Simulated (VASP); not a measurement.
Write the native input for VASP 6.6.1 that does the following.

```yaml
Task: single point
Functional: PBE
Potentials_or_basis: VASP PAW PBE potentials, release 64 (Rb_sv, N, Cl)
Cutoff: 520 eV
k_mesh: 4 × 4 × 4
Occupations: gaussian, width 0.1 eV
Spin: collinear spin, ferromagnetic start
Starting_moments: "[0.0, 0.0, 0.0, 0.0, 1.0, 0.0] μB"
Dipole_correction: no
Further_INCAR_settings: ALGO = Normal; EDIFF = 1e-07; NBANDS = 37
```

The structure of Rb4NCl lies in POSCAR:

```
Rb4NCl
1.0
    6.9428611502      0.0000000000      0.0000000000
    0.0000000000      6.9428611502      0.0000000000
    0.0000000000      0.0000000000      6.9428611502
Rb N Cl
4 1 1
Direct
    0.2717882930      0.2717882930      0.2717882930
    0.7282117070      0.7282117070      0.2717882930
    0.7282117070      0.2717882930      0.7282117070
    0.2717882930      0.7282117070      0.7282117070
    0.5000000000      0.5000000000      0.5000000000
    0.0000000000      0.0000000000      0.0000000000
```

One way to write it, as run:

INCAR

```
ALGO = Normal
EDIFF = 1E-7
ENCUT = 520
GGA = PE
ISIF = 2
ISMEAR = 0
ISPIN = 2
LASPH = T
LCHARG = F
LORBIT = 11
LREAL = F
LWAVE = F
MAGMOM = 0 0 0 0 1 0
NBANDS = 37
NELM = 150
PREC = Accurate
SIGMA = 0.1
```

KPOINTS

```
k-points
0
Gamma
  4 4 4
```

Potentials or basis: VASP PAW PBE potentials, release 64 (Rb_sv, N, Cl).

Run with:

```bash
$ cat potpaw_PBE.64/Rb_sv/POTCAR potpaw_PBE.64/N/POTCAR potpaw_PBE.64/Cl/POTCAR > POTCAR
$ mpirun -np 1 vasp_std > vasp.out
```

It gave:

The pressure is 0.1 GPa and the largest force is 0.007 eV/Å. The net moment is 0.59 μB per cell and the site moments are Rb -0.00; N +0.56; Cl -0.01 μB. The valence electrons inside the program's atomic spheres are Rb 7.31; N 3.44; Cl 5.13.

Caveat: a moment this small can come from the mesh or the smearing.

It took 4.5 min on 1 thread of AMD EPYC 9R45 96-Core Processor (Zen 5), with other jobs on the host, peak memory 0.59 GiB.
